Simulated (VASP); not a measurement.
Wanted: the native input for a VASP 6.6.1 run.

| Item | Value |
| --- | --- |
| Task | single point |
| Functional | PBE |
| Potentials or basis | VASP PAW PBE potentials, release 64 (Zr_sv) |
| Cutoff | 520 eV |
| k mesh | 16 × 16 × 16 |
| Occupations | fermi-dirac, width 0.05 eV |
| Spin | no spin polarisation |
| Dipole correction | no |
| Further INCAR settings | ALGO = Normal; EDIFF = 1e-06; NBANDS = 12 |

The structure of Zr lies in POSCAR:

```
Zr
1.0
   -1.8242946289      1.8242946289      1.7159389367
    1.8242946289     -1.8242946289      1.7159389367
    1.8242946289      1.8242946289     -1.7159389367
Zr
1
Direct
    0.0000000000      0.0000000000      0.0000000000
```

This cell differs from its parent crystal: z stretched by -4 % at fixed volume.

These files were run (other wordings do the same):

INCAR

```
PREC = Accurate ; ENCUT = 520
EDIFF = 1E-6 ; ISMEAR = -1
SIGMA = 0.05 ; LREAL = F
LASPH = T ; NELM = 80
ALGO = Normal ; ISIF = 2
LWAVE = F ; LCHARG = T
GGA = PE ; LELF = T
LVHAR = T ; NBANDS = 12
```

KPOINTS

```
regular mesh
0
Gamma
  16 16 16
```

Potentials or basis: VASP PAW PBE potentials, release 64 (Zr_sv).

Command:

```console
$ cat potpaw_PBE.64/Zr_sv/POTCAR > POTCAR
$ mpirun -np 1 vasp_std > vasp.out
```

Results of the run:

```
Pressure               : 0.1 GPa
Band gap on the k mesh : zero (bands 6 and 7 overlap by 1.70 eV)
```

Wall time 57 s on 1 thread of Intel Xeon 8259CL, on a shared host, peak memory 0.21 GiB.
